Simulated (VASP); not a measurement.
A run of VASP 6.6.1:

Contents of INCAR:

```
SYSTEM = In3Cu
PREC = Accurate
ENCUT = 600
EDIFF = 1E-6
ISMEAR = -1
SIGMA = 0.1
LREAL = .False.
LASPH = .True.
NELM = 120
ALGO = Normal
ISIF = 2
LWAVE = .False.
LCHARG = .False.
NBANDS = 33
GGA_COMPAT = .False.
```

KPOINTS

```
Automatic mesh
0
Gamma
  5 5 5
  0 0 0
```

The input POSCAR:

```
In3Cu
1.0
    4.1650801861      0.0000000000      0.0000000000
    0.0000000000      4.1650801861      0.0000000000
    0.0000000000      0.0000000000      4.1650801861
Cu In
1 3
Direct
    0.0000000000      0.0000000000      0.0000000000
    0.0000000000      0.5000000000      0.5000000000
    0.5000000000      0.0000000000      0.5000000000
    0.5000000000      0.5000000000      0.0000000000
```

Potentials or basis: VASP PAW LDA potentials, release 64 (Cu, In_d).

Launch:

```bash
$ cat potpaw_LDA.64/Cu/POTCAR potpaw_LDA.64/In_d/POTCAR > POTCAR
$ mpirun -np 1 vasp_std > vasp.out
```

Hardware: 1 thread of Intel Xeon 8481C, on a shared host.

Estimate the wall time of this run.

Wall time 49 s on 1 thread of Intel Xeon 8481C, on a shared host, peak memory 0.18 GiB. Counts: scf iterations 17, k points 10.
